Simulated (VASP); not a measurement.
# ZrN: elastic constants with PBEsol

Crystal: ZrN.

```
Zr N
1.0
     0.00000    2.25765    2.25765
     2.25765    0.00000    2.25765
     2.25765    2.25765    0.00000
Zr N
1 1
Direct
  0.50000 0.50000 0.50000
  0.00000 0.00000 0.00000
```

* Program: VASP 6.6.1
* Task: elastic constants
* Functional: PBEsol
* Potentials or basis: VASP PAW PBE potentials, release 64 (Zr_sv, N)
* Cutoff: 600 eV
* k mesh: 18 × 18 × 18
* Occupations: fermi-dirac, width 0.1 eV
* Spin: no spin polarisation
* Dipole correction: no
* Ions in elastic constants: relaxed
* Further INCAR settings: ALGO = Normal; EDIFF = 1e-08; IBRION = 6; POTIM = 0.015; NSW = 1; ISIF = 3

| Quantity | Value |
| --- | --- |
| Elastic constants C11, C12, C44 | 653, 124, 127 GPa |
| Voigt bulk modulus | 300 GPa |
| Highest phonon frequency at Γ | 526 cm⁻¹ |

Phonon frequencies in cm⁻¹ (negative: imaginary):
| q point | frequencies |
| --- | --- |
| (0.000, 0.000, 0.000) | 0 0 0 526 526 526 |

Elastic tensor in Voigt notation (GPa, in the Cartesian axes of the cell as first typed):
```
653 124 124   0   0   0
124 653 124   0   0   0
124 124 653   0   0   0
  0   0   0 127   0   0
  0   0   0   0 127   0
  0   0   0   0   0 127
```

Clamped-ion elastic tensor (GPa):
```
653 124 124   0   0   0
124 653 124   0   0   0
124 124 653   0   0   0
  0   0   0 127   0   0
  0   0   0   0 127   0
  0   0   0   0   0 127
```

Wall time 84 min on 1 thread of Oxide Virtual Turin-like Processor, on a shared host, peak memory 0.92 GiB.

Pressure term: the cell is under a pressure of 7.3 GPa, the mean of the first three numbers on the first "in kB" line of OUTCAR. By the convention of its IBRION = 6 tables, VASP leaves the pressure out of the nine constants of the upper-left block (C11, C12, …, C33). The slopes of stress against strain, which give the moduli and decide stability, include it. So 7.3 GPa was added to those nine, and the others, such as C44, are unchanged. That makes C11 653 GPa in place of 645, and the Voigt bulk modulus 300 GPa in place of 293.

Caveat: the cell is under stress, which shifts elastic constants; the PAW data sets were made with another functional, which shifts forces and pressure a little.
